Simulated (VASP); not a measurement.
**InP: single point with r2SCAN**

InP:

```xyz
4
Lattice="2.9390 2.9390 0.0000 -2.9390 2.9390 0.0000 0.0000 0.0000 5.8739" Properties=species:S:1:pos:R:3 pbc="T T T"
In    0.0000    0.0000    0.0000
In    0.0000    2.9390    2.9369
P     1.4695    1.4695    1.4685
P    -1.4695    1.4695    4.4054
```

* Program: VASP 6.6.1
* Task: single point
* Functional: r2SCAN
* Potentials or basis: VASP PAW PBE potentials, release 64 (In_d, P)
* Cutoff: 440 eV
* k mesh: 4 × 4 × 2
* Occupations: fermi-dirac, width 0.05 eV
* Spin: no spin polarisation

```json
{"Pressure": "0.9 GPa", "Band gap on the k mesh": "1.12 eV"}
```

Stress tensor (GPa, compression positive):
```
1.11 0.00 0.00
0.00 1.11 0.00
0.00 0.00 0.58
```

Levels at points of the mesh, in eV from the valence-band top:
| k point | band 15 | band 16 | band 17 | band 18 | band 19 | band 20 | band 21 | band 22 |
| --- | --- | --- | --- | --- | --- | --- | --- | --- |
| (0.00, 0.00, 0.00) | -2.39 | 0.00 | 0.00 | 0.00 | 1.12 | 2.01 | 2.54 | 4.43 |
| (0.50, 0.00, 0.00) | -2.88 | -2.88 | -1.06 | -1.06 | 3.35 | 3.35 | 5.43 | 5.43 |
| (0.50, 0.50, 0.00) | -2.39 | -2.39 | -2.38 | -2.38 | 2.01 | 2.01 | 2.54 | 2.54 |
| (0.00, 0.00, 0.50) | -1.45 | -1.45 | -1.45 | -1.45 | 2.77 | 2.77 | 3.48 | 3.48 |
| (0.50, 0.00, 0.50) | -1.00 | -1.00 | -1.00 | -1.00 | 1.84 | 1.84 | 5.14 | 5.14 |
| (0.50, 0.50, 0.50) | -3.03 | -3.03 | -2.98 | -2.98 | 4.57 | 4.57 | 4.77 | 4.77 |

Wall time 96 s on 1 thread of Intel Xeon 8481C, on a shared host, peak memory 0.18 GiB.

Caveat: the k points lie up to 0.53 Å⁻¹ apart; the PAW data sets were made with another functional, which shifts forces and pressure a little; spin-orbit coupling is left out, which moves the levels of the heavy elements.
